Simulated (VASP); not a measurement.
# Cu (P6_3/mmc) in VASP: further runs

Runs on Cu. Level: PBE. Tasks: single point.

Program: VASP 6.6.1. These are calculated values, not measurements. Logs are shortened: lines on timing, memory, paths and dates and some standing lists are left out, and cuts for length are marked.

## Step 1: The cell of the first run

It takes space group P6_3/mmc (No. 194, hexagonal). The conventional cell has a = 2.556 Å, b = 2.556 Å, c = 4.174 Å, α = 90.00°, β = 90.00°, γ = 120.00°. Within 3.4 Å of Cu (site symmetry -6m2) lie 12 Cu at 2.56 Å.

This isn't the form of Cu at room conditions, which is fcc.

## Step 2: Single point, PBE

File INCAR:

```
PREC = Accurate ; ENCUT = 600
EDIFF = 1E-6 ; ISMEAR = 0
SIGMA = 0.1 ; LREAL = F
LASPH = T ; NELM = 120
ALGO = Normal ; ISIF = 2
LWAVE = F ; LCHARG = F
GGA = PE ; NBANDS = 18
GGA_COMPAT = F
```

File KPOINTS:

```
Automatic mesh
0
Gamma
  12 12 4
```

File POSCAR:

```
Cu
1.0
    2.5561910000      0.0000000000      0.0000000000
   -1.2780960000      2.2137260000      0.0000000000
    0.0000000000      0.0000000000      4.1742420000
Cu
2
Direct
    0.0000000000      0.0000000000      0.0000000000
    0.3333333300      0.6666666700      0.5000000000
```

Potentials or basis: VASP PAW PBE potentials, release 64 (Cu).

The run is started by

```sh
$ cat potpaw_PBE.64/Cu/POTCAR > POTCAR
$ mpirun -np 1 vasp_std > vasp.out
```

OUTCAR:

```text
PREC = Accurate
   ENCUT = 600
   EDIFF = 1E-6
   ISMEAR = 0
   LREAL = F
   LASPH = T
   NELM = 120
   ISIF = 2
   GGA = PE

 ion  position               nearest neighbor table
   1  0.000  0.000  0.000-   2 2.56   2 2.56   2 2.56   2 2.56   2 2.56   2 2.56
   2  0.333  0.667  0.500-   1 2.56   1 2.56   1 2.56   1 2.56   1 2.56   1 2.56

  LATTYP: Found a hexagonal cell.
 ALAT       =     2.5561910000
 C/A-ratio  =     1.6329929962

  Lattice vectors:

 A1 = (   2.5561910000,   0.0000000000,   0.0000000000)
 A2 = (  -1.2780960000,   2.2137260000,   0.0000000000)
 A3 = (   0.0000000000,   0.0000000000,   4.1742420000)

Analysis of symmetry for initial positions (statically):
=====================================================================
 Subroutine PRICEL returns:
 Original cell was already a primitive cell.

 Routine SETGRP: Setting up the symmetry group for a
 hexagonal supercell.

 Subroutine GETGRP returns: Found 24 space group operations
 (whereof 12 operations were pure point group operations)
 out of a pool of 24 trial point group operations.

The static configuration has the point symmetry D_3h.
 The point group associated with its full space group is D_6h.

Analysis of symmetry for dynamics (positions and initial velocities):
=====================================================================
 Subroutine PRICEL returns:
 Original cell was already a primitive cell.

 Routine SETGRP: Setting up the symmetry group for a
 hexagonal supercell.

 Subroutine GETGRP returns: Found 24 space group operations
 (whereof 12 operations were pure point group operations)
 out of a pool of 24 trial point group operations.

The dynamic configuration has the point symmetry D_3h.
 The point group associated with its full space group is D_6h.

 Subroutine INISYM returns: Found 24 space group operations
 (whereof 12 operations are pure point group operations),
 and found     1 'primitive' translations

----------------------------------------------------------------------------------------

                                     Primitive cell

  volume of cell :      23.6208

  direct lattice vectors                    reciprocal lattice vectors
     2.556191000  0.000000000  0.000000000     0.391207073  0.225863632  0.000000000
    -1.278096000  2.213726000  0.000000000     0.000000000  0.451727088  0.000000000
[... 75 lines left out ...]
 SYSTEM =  unknown system
   PREC   = accura    normal or accurate (medium, high low for compatibility)
   ISTART =      0    job   : 0-new  1-cont  2-samecut
   ICHARG =      2    charge: 1-file 2-atom 10-const
   ISPIN  =      1    spin polarized calculation?
   LNONCOLLINEAR =      F non collinear calculations
   LSORBIT =      F    spin-orbit coupling
   LASPH  =      T    aspherical Exc in radial PAW
   ENCUT  =  600.0 eV  44.10 Ry    6.64 a.u.   5.11  5.11  8.34*2*pi/ulx,y,z
   NELM   =    120;   NELMIN=  2; NELMDL= -5     # of ELM steps
   EDIFF  = 0.1E-05   stopping-criterion for ELM
   LREAL  =      F    real-space projection
   EDIFFG = 0.1E-04   stopping-criterion for IOM
   NSW    =      0    number of steps for IOM
   IBRION =     -1    ionic relax: 0-MD 1-quasi-New 2-CG
   NFREE  =      0    steps in history (QN), initial steepest desc. (CG)
   ISIF   =      2    stress and relaxation
   ISYM   =      2    0-nonsym 1-usesym 2-fastsym
   POTIM  = 0.5000    time-step for ionic-motion
   TEBEG  =    0.0;   TEEND  =   0.0 temperature during run
   PSTRESS=    0.0 pullay stress
   NELECT =      22.0000    total number of electrons
   NUPDOWN=      -1.0000    fix difference up-down
   EMIN   =  10.00;   EMAX   =-10.00  energy-range for DOS
   EFERMI =   0.00;   METHOD = LEGACY
   ISMEAR =     0;   SIGMA  =   0.10  broadening in eV -4-tet -1-fermi 0-gaus
   EFERMI_NEDOS =   21; number of points for ismear=-14 and -15
   IALGO  =     38    algorithm
   IMIX   =      4    mixing-type and parameters
     AMIX     =   0.40;   BMIX     =  1.00
     AMIX_MAG =   1.60;   BMIX_MAG =  1.00
  volume/ion in A,a.u.               =      11.81        79.70
  Fermi-wavevector in a.u.,A,eV,Ry     =   1.598763  3.021224 34.777084  2.556044
  Thomas-Fermi vector in A             =   2.696162
   LORBIT       =      0    0 simple, 1 ext, 2 COOP (PROOUT), +10 PAW based schemes
   GGA     = PE    functional components
   LHFCALC =     F    Hartree Fock is set to
   AEXX    =    0.0000 exact exchange contribution
   IVDW    =     0    specifies the selected vdW correction
   LEPSILON=     F    determine dielectric tensor
   LRPA    =     F    only Hartree local field effects (RPA)
 non-spin polarized calculation
 Gauss-broadening in eV      SIGMA  =   0.10
  energy-cutoff  :      600.00
  volume of cell :       23.62
 maximum number of plane-waves:       801
   NGX = 11   NGY = 11   NGZ = 17

 number of electron      22.0000008 magnetization

 Free energy of the ion-electron system (eV)
  ---------------------------------------------------
  ext. energy  EPLUGINS =         0.00000000
  ---------------------------------------------------
  free energy    TOTEN  =        -7.42462318 eV

  energy without entropy =       -7.41495591  energy(sigma->0) =       -7.41978955

 E-fermi :   7.4456     XC(G=0): -12.7266

 val. band max:        7.4454055552   @ k =   0.3333   0.1667   0.2500
 cond. band min:       7.4767241920   @ k =   0.2500   0.2500   0.2500
 fundamental gap:      0.0313186368
 Fermi energy:         7.4456036138

 k-point     1 :       0.0000    0.0000    0.0000
  band No.  band energies     occupation
      1      -1.7665      2.00000
      2       2.4999      2.00000
      3       4.5431      2.00000
      4       4.6091      2.00000
      5       4.6091      2.00000
      6       4.8160      2.00000
[... 481 lines left out ...]
      5       4.6042      2.00000
      6       4.7897      2.00000
[... 10 lines left out ...]
     17      26.1996      0.00000
     18      27.3988      0.00000

 [... further k-points ...]
[... 5 lines left out ...]
  --------------------------------------------------------------------------------------
  -------------------------------------------------------------------------------------
  Total        0.3858709      0.3858708      0.3325813     -0.0000001     -0.0000000     -0.0000000
  in kB       26.1732618     26.1732537     22.5586739     -0.0000059     -0.0000000     -0.0000000
  external PRESSURE =      24.9683965 kB  Pullay stress =       0.0000000 kB

 VOLUME and BASIS-vectors are now :
 -----------------------------------------------------------------------------
  energy-cutoff  :      600.00
  volume of cell :       23.62
      direct lattice vectors                 reciprocal lattice vectors
     2.556191000  0.000000000  0.000000000     0.391207073  0.225863632  0.000000000
    -1.278096000  2.213726000  0.000000000     0.000000000  0.451727088  0.000000000
     0.000000000  0.000000000  4.174242000     0.000000000  0.000000000  0.239564453

 POSITION                                       TOTAL-FORCE (eV/Angst)
 -----------------------------------------------------------------------------------
      0.00000      0.00000      0.00000        -0.000000     -0.000000      0.000000
     -0.00000      1.47582      2.08712         0.000000      0.000000      0.000000
 -----------------------------------------------------------------------------------
    total drift:                                0.000003     -0.000002      0.000000

  FREE ENERGIE OF THE ION-ELECTRON SYSTEM (eV)
  ---------------------------------------------------
  free  energy   TOTEN  =        -7.4246231778 eV

  energy  without entropy=       -7.4149559126  energy(sigma->0) =       -7.41978955
```

stdout:

```text
POSCAR found type information on POSCAR Cu
 POSCAR found :  1 types and       2 ions
 scaLAPACK will be used
 LDA part: xc-table for (Slater+PW92), standard interpolation
 POSCAR, INCAR and KPOINTS ok, starting setup
 FFT: planning ... GRIDC
 FFT: planning ... GRID_SOFT
 FFT: planning ... GRID
 WAVECAR not read
 entering main loop
```

Wall time 37 s (1 thread of Oxide Virtual Turin-like, shared host); peak memory 0.12 GiB.

What came out:

| Property | Result |
| --- | --- |
| Free energy | -7.4246 eV |
| Pressure | 2.5 GPa |
| Band gap on the k mesh | zero (bands 11 and 12 overlap by 6.01 eV) |

Caveat: the k points lie up to 0.38 Å⁻¹ apart, too coarse for converged energies and pressures of a metal.

## Step 3: Single point, PBE

This run uses another cell than the first one, of 11.97 Å³/atom.

File INCAR:

```
SYSTEM = Cu
  PREC = Accurate
  ENCUT = 600
  EDIFF = 1E-6
  ISMEAR = 0
  SIGMA = 0.1
  LREAL = .False.
  LASPH = .True.
  NELM = 120
  ALGO = Normal
  ISIF = 2
  LWAVE = .False.
  LCHARG = .True.
  GGA = PE
  LELF = .True.
  LVHAR = .True.
  NBANDS = 18
  GGA_COMPAT = .False.
```

File KPOINTS:

```
Automatic mesh
0
Gamma
  30 30 20
  0 0 0
```

File POSCAR:

```
Cu
1.0
    2.5679503869      0.0000002900      0.0000000000
   -1.2839754446      2.2239101257      0.0000000000
    0.0000000000      0.0000000000      4.1933937486
Cu
2
Direct
    0.0000000000      0.0000000000      0.0000000000
    0.3333333333      0.6666666667      0.5000000000
```

Potentials or basis: VASP PAW PBE potentials, release 64 (Cu).

The run is started by

```sh
$ cat potpaw_PBE.64/Cu/POTCAR > POTCAR
$ mpirun -np 1 vasp_std > vasp.out
```

OUTCAR:

```text
SYSTEM = Cu
   PREC = Accurate
   ENCUT = 600
   EDIFF = 1E-6
   ISMEAR = 0
   LREAL = .False.
   LASPH = .True.
   NELM = 120
   ISIF = 2
   GGA = PE

 ion  position               nearest neighbor table
   1  0.000  0.000  0.000-   2 2.57   2 2.57   2 2.57   2 2.57   2 2.57   2 2.57
   2  0.333  0.667  0.500-   1 2.57   1 2.57   1 2.57   1 2.57   1 2.57   1 2.57

  LATTYP: Found a hexagonal cell.
 ALAT       =     2.5679503869
 C/A-ratio  =     1.6329730395

  Lattice vectors:

 A1 = (   2.5679503869,   0.0000002900,   0.0000000000)
 A2 = (  -1.2839754446,   2.2239101257,   0.0000000000)
 A3 = (   0.0000000000,   0.0000000000,   4.1933937486)

Analysis of symmetry for initial positions (statically):
=====================================================================
 Subroutine PRICEL returns:
 Original cell was already a primitive cell.

 Routine SETGRP: Setting up the symmetry group for a
 hexagonal supercell.

 Subroutine GETGRP returns: Found 24 space group operations
 (whereof 12 operations were pure point group operations)
 out of a pool of 24 trial point group operations.

The static configuration has the point symmetry D_3h.
 The point group associated with its full space group is D_6h.

Analysis of symmetry for dynamics (positions and initial velocities):
=====================================================================
 Subroutine PRICEL returns:
 Original cell was already a primitive cell.

 Routine SETGRP: Setting up the symmetry group for a
 hexagonal supercell.

 Subroutine GETGRP returns: Found 24 space group operations
 (whereof 12 operations were pure point group operations)
 out of a pool of 24 trial point group operations.

The dynamic configuration has the point symmetry D_3h.
 The point group associated with its full space group is D_6h.

 Subroutine INISYM returns: Found 24 space group operations
 (whereof 12 operations are pure point group operations),
 and found     1 'primitive' translations

[... 109 lines left out ...]
   ISMEAR =     0;   SIGMA  =   0.10  broadening in eV -4-tet -1-fermi 0-gaus
   EFERMI_NEDOS =   21; number of points for ismear=-14 and -15
   IALGO  =     38    algorithm
   IMIX   =      4    mixing-type and parameters
     AMIX     =   0.40;   BMIX     =  1.00
     AMIX_MAG =   1.60;   BMIX_MAG =  1.00
  volume/ion in A,a.u.               =      11.97        80.80
  Fermi-wavevector in a.u.,A,eV,Ry     =   1.591448  3.007401 34.459582  2.532708
  Thomas-Fermi vector in A             =   2.689987
   LORBIT       =      0    0 simple, 1 ext, 2 COOP (PROOUT), +10 PAW based schemes
   GGA     = PE    functional components
   LHFCALC =     F    Hartree Fock is set to
   AEXX    =    0.0000 exact exchange contribution
   IVDW    =     0    specifies the selected vdW correction
   LEPSILON=     F    determine dielectric tensor
   LRPA    =     F    only Hartree local field effects (RPA)
 non-spin polarized calculation
 Gauss-broadening in eV      SIGMA  =   0.10
  energy-cutoff  :      600.00
  volume of cell :       23.95
 maximum number of plane-waves:       815
 NGX is ok and might be reduce to    24

 number of electron      22.0000018 magnetization

 Free energy of the ion-electron system (eV)
  ---------------------------------------------------
  ext. energy  EPLUGINS =         0.00000000
  ---------------------------------------------------
  free energy    TOTEN  =        -7.44169636 eV

  energy without entropy =       -7.43895795  energy(sigma->0) =       -7.44032715

 E-fermi :   7.4061     XC(G=0): -12.6458

 val. band max:        7.4051944682   @ k =   0.3000   0.2000   0.3000
 cond. band min:       7.4070682035   @ k =   0.2667   0.2000   0.4500
 fundamental gap:      0.0018737353
 Fermi energy:         7.4061074601

 k-point     1 :       0.0000    0.0000    0.0000
  band No.  band energies     occupation
      1      -1.8310      2.00000
      2       2.4145      2.00000
      3       4.4282      2.00000
      4       4.4860      2.00000
      5       4.4860      2.00000
      6       4.6884      2.00000
[... 481 lines left out ...]
      5       4.4558      2.00000
      6       4.5814      2.00000
[... 10 lines left out ...]
     17      24.6795      0.00000
     18      27.4918      0.00000

 [... further k-points ...]
[... 5 lines left out ...]
  --------------------------------------------------------------------------------------
  -------------------------------------------------------------------------------------
  Total        0.0712837      0.0712837      0.1978789     -0.0000000      0.0000000      0.0000000
  in kB        4.7690409      4.7690409     13.2385561     -0.0000000      0.0000000      0.0000000
  external PRESSURE =       7.5922126 kB  Pullay stress =       0.0000000 kB

 VOLUME and BASIS-vectors are now :
 -----------------------------------------------------------------------------
  energy-cutoff  :      600.00
  volume of cell :       23.95
      direct lattice vectors                 reciprocal lattice vectors
     2.567950387  0.000000290  0.000000000     0.389415598  0.224829259  0.000000000
    -1.283975445  2.223910126  0.000000000    -0.000000051  0.449658430  0.000000000
     0.000000000  0.000000000  4.193393749     0.000000000  0.000000000  0.238470332

 POSITION                                       TOTAL-FORCE (eV/Angst)
 -----------------------------------------------------------------------------------
      0.00000      0.00000      0.00000        -0.000000      0.000000      0.000000
     -0.00000      1.48261      2.09670         0.000000     -0.000000      0.000000
 -----------------------------------------------------------------------------------
    total drift:                                0.000000     -0.000000     -0.000000

  FREE ENERGIE OF THE ION-ELECTRON SYSTEM (eV)
  ---------------------------------------------------
  free  energy   TOTEN  =        -7.4416963561 eV

  energy  without entropy=       -7.4389579470  energy(sigma->0) =       -7.44032715
```

Run time: 8.1 min. Hardware: 1 thread of Oxide Virtual Turin-like, shared host; peak memory 0.47 GiB.

Results:

```yaml
Free_energy: -7.4417 eV
Pressure: 0.8 GPa
Band_gap_on_the_k_mesh: zero (bands 11 and 12 overlap by 5.95 eV)
```

Levels at points of the mesh, in eV from the Fermi level:
```
           k point  band 8  band 9  band 10  band 11  band 12  band 13  band 14  band 15
(0.00, 0.00, 0.00)   -2.44   -2.44    -1.71    -1.71    -0.95     3.70    21.25    21.54
(0.50, 0.00, 0.00)   -1.62   -1.57    -1.52     0.01     1.54     7.71     8.05    10.59
(0.00, 0.00, 0.50)   -2.96   -1.93    -1.93    -1.93    -1.93    12.34    12.34    21.94
(0.50, 0.00, 0.50)   -1.87   -1.56    -1.56     0.52     0.52     4.77     4.77    15.97
```

The gap in the log of VASP goes by the Fermi energy; the results here count the filled bands.